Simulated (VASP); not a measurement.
# CsPbI2Br (Cmmm) in VASP: single point with PBE

Aim: the single point of CsPbI2Br with PBE.

All numbers are computed with VASP 6.6.1; they aren't measurements. Logs are shortened: lines on timing, memory, paths and dates and some standing lists are left out, and cuts for length are marked.

**1. The cell of the first run**

The structure is orthorhombic, space group Cmmm (No. 65). The conventional cell has a = 8.832 Å, b = 9.171 Å, c = 5.924 Å, α = 90.00°, β = 90.00°, γ = 90.00°. Cs (site symmetry mmm) has 8 I at 4.35 Å and 4 Br at 4.42 to 4.59 Å and 8 Pb at 5.32 to 5.46 Å and 2 Cs at 5.92 Å within 6.0 Å. Pb (site symmetry mmm) has 2 Br at 2.96 Å and 4 I at 3.18 Å within 3.9 Å. I (site symmetry 2/m) has 2 Pb at 3.18 Å and 4 Cs at 4.35 Å and 4 Br at 4.35 Å and 4 I at 4.42 to 4.59 Å within 4.6 Å. Within 3.9 Å of Br (site symmetry mmm) lie 2 Pb at 2.96 Å.

**2. Single point, PBE (shear xy strain -3.8%)**

The input, INCAR:

```
SYSTEM = CsPbI2Br
  PREC = Accurate
  ENCUT = 520
  EDIFF = 1E-6
  ISMEAR = -1
  SIGMA = 0.02
  LREAL = .FALSE.
  LASPH = .TRUE.
  NELM = 60
  ALGO = Normal
  ISIF = 2
  LWAVE = .FALSE.
  LCHARG = .TRUE.
  GGA = PE
  LELF = .TRUE.
  LVHAR = .TRUE.
  NBANDS = 30
```

The input, KPOINTS:

```
Automatic mesh
0
G
  4 4 4
  0 0 0
```

The input, POSCAR:

```
CsPbI2Br
1.0
    6.3651183497     -0.1199824809      0.0000000000
   -0.1199824809      6.3651183497      0.0000000000
    0.0000000000      0.0000000000      5.9242421599
Cs Pb I Br
1 1 2 1
Direct
    0.5000000000      0.5000000000      0.5000000000
    0.0000000000      0.0000000000      0.0000000000
    0.0000000000      0.5000000000      0.0000000000
    0.5000000000      0.0000000000      0.0000000000
    0.0000000000      0.0000000000      0.5000000000
```

Potentials or basis: VASP PAW PBE potentials, release 64 (Cs_sv, Pb_d, I, Br).

On the command line:

```bash
$ cat potpaw_PBE.64/Cs_sv/POTCAR potpaw_PBE.64/Pb_d/POTCAR potpaw_PBE.64/I/POTCAR potpaw_PBE.64/Br/POTCAR > POTCAR
$ mpirun -np 1 vasp_std > vasp.out
```

OUTCAR:

```text
SYSTEM = CsPbI2Br
   PREC = Accurate
   ENCUT = 520
   EDIFF = 1E-6
   ISMEAR = -1
   LREAL = .FALSE.
   LASPH = .TRUE.
   NELM = 60
   ISIF = 2
   GGA = PE

 ion  position               nearest neighbor table
   1  0.500  0.500  0.500-
   2  0.000  0.000  0.000-   5 2.96   5 2.96   3 3.18   4 3.18   3 3.18   4 3.18
   3  0.000  0.500  0.000-   2 3.18   2 3.18
   4  0.500  0.000  0.000-   2 3.18   2 3.18
   5  0.000  0.000  0.500-   2 2.96   2 2.96

  LATTYP: Found a base centered orthorhombic cell.
 ALAT       =     8.8319558445
 B/A-ratio  =     1.0384242980
 C/A-ratio  =     0.6707735256

  Lattice vectors:

 A1 = (   6.3651183497,  -0.1199824809,   0.0000000000)
 A2 = (  -0.1199824809,   6.3651183497,   0.0000000000)
 A3 = (   0.0000000000,   0.0000000000,   5.9242421599)

Analysis of symmetry for initial positions (statically):
=====================================================================
 Subroutine PRICEL returns:
 Original cell was already a primitive cell.

 Routine SETGRP: Setting up the symmetry group for a
 base centered orthorhombic supercell.

 Subroutine GETGRP returns: Found  8 space group operations
 (whereof  8 operations were pure point group operations)
 out of a pool of  8 trial point group operations.

The static configuration has the point symmetry D_2h.

Analysis of symmetry for dynamics (positions and initial velocities):
=====================================================================
 Subroutine PRICEL returns:
 Original cell was already a primitive cell.

 Routine SETGRP: Setting up the symmetry group for a
 base centered orthorhombic supercell.

 Subroutine GETGRP returns: Found  8 space group operations
 (whereof  8 operations were pure point group operations)
 out of a pool of  8 trial point group operations.

The dynamic configuration has the point symmetry D_2h.

 Subroutine INISYM returns: Found  8 space group operations
 (whereof  8 operations are pure point group operations),
 and found     1 'primitive' translations

----------------------------------------------------------------------------------------

                                     Primitive cell

  volume of cell :     239.9338

  direct lattice vectors                    reciprocal lattice vectors
     6.365118350 -0.119982481  0.000000000     0.157162113  0.002962506  0.000000000
    -0.119982481  6.365118350  0.000000000     0.002962506  0.157162113  0.000000000
[... 80 lines left out ...]
   ICHARG =      2    charge: 1-file 2-atom 10-const
   ISPIN  =      1    spin polarized calculation?
   LNONCOLLINEAR =      F non collinear calculations
   LSORBIT =      F    spin-orbit coupling
   LASPH  =      T    aspherical Exc in radial PAW
   ENCUT  =  520.0 eV  38.22 Ry    6.18 a.u.  11.84 11.84 11.02*2*pi/ulx,y,z
   NELM   =     60;   NELMIN=  2; NELMDL= -5     # of ELM steps
   EDIFF  = 0.1E-05   stopping-criterion for ELM
   LREAL  =      F    real-space projection
[... 7 lines left out ...]
   TEBEG  =    0.0;   TEEND  =   0.0 temperature during run
   PSTRESS=    0.0 pullay stress
   NELECT =      44.0000    total number of electrons
   NUPDOWN=      -1.0000    fix difference up-down
   EMIN   =  10.00;   EMAX   =-10.00  energy-range for DOS
   EFERMI =   0.00;   METHOD = LEGACY
   ISMEAR =    -1;   SIGMA  =   0.02  broadening in eV -4-tet -1-fermi 0-gaus
   EFERMI_NEDOS =   21; number of points for ismear=-14 and -15
   IALGO  =     38    algorithm
   IMIX   =      4    mixing-type and parameters
     AMIX     =   0.40;   BMIX     =  1.00
     AMIX_MAG =   1.60;   BMIX_MAG =  1.00
  volume/ion in A,a.u.               =      47.99       323.83
  Fermi-wavevector in a.u.,A,eV,Ry     =   0.930098  1.757630 11.770152  0.865082
  Thomas-Fermi vector in A             =   2.056450
   LORBIT       =      0    0 simple, 1 ext, 2 COOP (PROOUT), +10 PAW based schemes
   GGA     = PE    functional components
   LHFCALC =     F    Hartree Fock is set to
   AEXX    =    0.0000 exact exchange contribution
   IVDW    =     0    specifies the selected vdW correction
   LEPSILON=     F    determine dielectric tensor
   LRPA    =     F    only Hartree local field effects (RPA)
 non-spin polarized calculation
  energy-cutoff  :      520.00
  volume of cell :      239.93
 maximum number of plane-waves:      6488
   NGX = 23   NGY = 23   NGZ = 23

 number of electron      43.9999998 magnetization

 Free energy of the ion-electron system (eV)
  ---------------------------------------------------
  ext. energy  EPLUGINS =         0.00000000
  ---------------------------------------------------
  free energy    TOTEN  =       -14.61565783 eV

  energy without entropy =      -14.61565783  energy(sigma->0) =      -14.61565783

 E-fermi :   1.8260     XC(G=0):  -7.3552

 val. band max:        1.3486829317   @ k =   0.5000   0.5000   0.5000
 cond. band min:       2.7352260932   @ k =   0.5000   0.5000   0.5000
 fundamental gap:      1.3865431615
 Fermi energy:         1.8259790442

 k-point     1 :       0.0000    0.0000    0.0000
  band No.  band energies     occupation
      1     -20.0499      2.00000
      2     -15.3956      2.00000
      3     -15.3690      2.00000
      4     -15.3144      2.00000
      5     -15.3005      2.00000
      6     -15.2936      2.00000
[... 682 lines left out ...]
     29       6.4643      0.00000
     30       7.2939      0.00000

------------------------ aborting loop because EDIFF is reached ----------------------------------------

  FORCE on cell =-STRESS in cart. coord.  units (eV):
  Direction    XX          YY          ZZ          XY          YZ          ZX
  --------------------------------------------------------------------------------------
  -------------------------------------------------------------------------------------
  Total        0.7190395      0.7190395      0.8469481      0.1876811      0.0000000      0.0000000
  in kB        4.8014444      4.8014444      5.6555647      1.2532559      0.0000000      0.0000000
  external PRESSURE =       5.0861512 kB  Pullay stress =       0.0000000 kB

 VOLUME and BASIS-vectors are now :
 -----------------------------------------------------------------------------
  energy-cutoff  :      520.00
  volume of cell :      239.93
      direct lattice vectors                 reciprocal lattice vectors
     6.365118350 -0.119982481  0.000000000     0.157162113  0.002962506  0.000000000
    -0.119982481  6.365118350  0.000000000     0.002962506  0.157162113  0.000000000
     0.000000000  0.000000000  5.924242160     0.000000000  0.000000000  0.168797961

 POSITION                                       TOTAL-FORCE (eV/Angst)
 -----------------------------------------------------------------------------------
      3.12257      3.12257      2.96212         0.000000      0.000000      0.000000
      0.00000      0.00000      0.00000        -0.000000      0.000000      0.000000
     -0.05999      3.18256      0.00000        -0.000000      0.000000      0.000000
      3.18256     -0.05999      0.00000        -0.000000      0.000000      0.000000
      0.00000      0.00000      2.96212        -0.000000      0.000000      0.000000
 -----------------------------------------------------------------------------------
    total drift:                                0.000000     -0.000000      0.000000

  FREE ENERGIE OF THE ION-ELECTRON SYSTEM (eV)
  ---------------------------------------------------
  free  energy   TOTEN  =       -14.6156578267 eV

  energy  without entropy=      -14.6156578267  energy(sigma->0) =      -14.61565783
```

OSZICAR:

```text
N       E                     dE             d eps       ncg     rms          rms(c)
DAV:   1     0.373014726545E+03    0.37301E+03   -0.17485E+04  1260   0.123E+03
DAV:   2     0.261391359863E+02   -0.34688E+03   -0.33463E+03  1614   0.282E+02
DAV:   3    -0.135136893459E+02   -0.39653E+02   -0.39467E+02  1544   0.105E+02
DAV:   4    -0.150621108040E+02   -0.15484E+01   -0.15463E+01  1810   0.281E+01
DAV:   5    -0.151029323581E+02   -0.40822E-01   -0.40815E-01  1628   0.335E+00    0.366E+00
DAV:   6    -0.146547867711E+02    0.44815E+00   -0.65662E-01  1926   0.640E+00    0.236E+00
DAV:   7    -0.146078481172E+02    0.46939E-01   -0.43216E-01  1784   0.316E+00    0.111E+00
DAV:   8    -0.146159258545E+02   -0.80777E-02   -0.55886E-02  1564   0.174E+00    0.219E-01
DAV:   9    -0.146152338750E+02    0.69198E-03   -0.52000E-03  1718   0.546E-01    0.103E-01
DAV:  10    -0.146155456451E+02   -0.31177E-03   -0.16116E-03  1622   0.189E-01    0.650E-02
DAV:  11    -0.146156529974E+02   -0.10735E-03   -0.32474E-04  1650   0.109E-01    0.154E-02
DAV:  12    -0.146156588456E+02   -0.58482E-05   -0.42116E-05  1542   0.329E-02    0.117E-02
DAV:  13    -0.146156577353E+02    0.11103E-05   -0.17619E-05  1812   0.305E-02    0.509E-03
DAV:  14    -0.146156578267E+02   -0.91483E-07   -0.24502E-06  1302   0.698E-03
   1 F= -.14615658E+02 E0= -.14615658E+02  d E =-.671600E-12
```

Wall time 1.9 min (1 thread of Intel Xeon Platinum 8259CL at 2.50GHz (Skylake/Cascade Lake), shared host); peak memory 0.43 GiB.

Results:

```
Free energy            : -14.6157 eV
Pressure               : 0.5 GPa
Band gap on the k mesh : 1.39 eV
```

Levels at points of the mesh, in eV from the valence-band top:
```
           k point  band 19  band 20  band 21  band 22  band 23  band 24  band 25  band 26
(0.00, 0.00, 0.00)    -1.41    -1.37    -1.35    -1.22     3.10     3.96     4.39     4.58
(0.50, 0.00, 0.00)    -1.60    -1.52    -1.42    -0.97     2.22     4.38     4.91     4.95
(0.50, 0.50, 0.00)    -1.56    -1.47    -0.92    -0.53     1.86     1.91     4.82     5.25
(0.00, 0.00, 0.50)    -1.56    -1.52    -1.30    -1.18     2.54     4.83     4.88     5.07
(0.50, 0.00, 0.50)    -1.71    -1.69    -1.08    -0.50     1.84     2.14     4.79     5.09
(0.50, 0.50, 0.50)    -1.06    -1.05    -0.89     0.00     1.39     1.46     1.64     4.13
```

Caveat: the cell differs from its parent crystal (shear xy strain -3.8%); spin-orbit coupling is left out, which moves the levels of the heavy elements.
